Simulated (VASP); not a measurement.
A run of VASP 6.6.1:

Contents of INCAR:

```
PREC = Accurate
ENCUT = 520
EDIFF = 1E-6
ISMEAR = -1
SIGMA = 0.05
LREAL = Auto
LASPH = True
NELM = 100
ALGO = Normal
ISIF = 2
LWAVE = False
LCHARG = False
GGA = PE
NBANDS = 80
NELECT = 132.0
```

The input KPOINTS:

```
regular mesh
0
Gamma
  2 2 2
```

The input POSCAR:

```
Zn6GaO8
1.0
   -3.2049000000     -5.5510500000      0.0000000000
    4.8073500000     -2.7755250000      0.0000000000
    0.0000000000      0.0000000000      5.1216000000
Zn O Ga
6 8 1
Direct
    0.5325588477      0.3286265512     -0.0120464308
    0.4767873406      0.6842927492      0.4912884645
    0.2553692556      0.8127700141     -0.0290514683
   -0.0158401802      0.6734522775      0.5115276476
    0.7677903999      0.8269070179      0.0052469931
    0.7259165435      0.1769719139      0.5099324430
    0.4639680899      0.3438826653      0.3794808263
    0.5153494788      0.6617977773      0.8764048344
    0.2241026214      0.8605496774      0.3748270072
    0.2687373309      0.1596356146      0.9389280694
   -0.0406977183      0.3549916030      0.3730517807
    0.0053524439      0.6583616852      0.8820333490
    0.7333380737      0.8441000120      0.3822897142
    0.7652243303      0.1510051184      0.8801030928
    0.1992569656      0.1971985916      0.2984948063
```

Potentials or basis: VASP PAW PBE potentials, release 64 (Zn, O, Ga_d).

The run is started by

```bash
$ cat potpaw_PBE.64/Zn/POTCAR potpaw_PBE.64/O/POTCAR potpaw_PBE.64/Ga_d/POTCAR > POTCAR
$ mpirun -np 1 vasp_std > vasp.out
```

Hardware: 1 thread of Intel(R) Xeon(R) 6975P-C (Granite Rapids), with other jobs on the host.

**Question.** Estimate the wall time of this run.

**Answer.** Run time: 2.6 min on 1 thread of Intel(R) Xeon(R) 6975P-C (Granite Rapids), on a shared host, peak memory 0.3 GiB. Counts: scf iterations 20, k points 8.
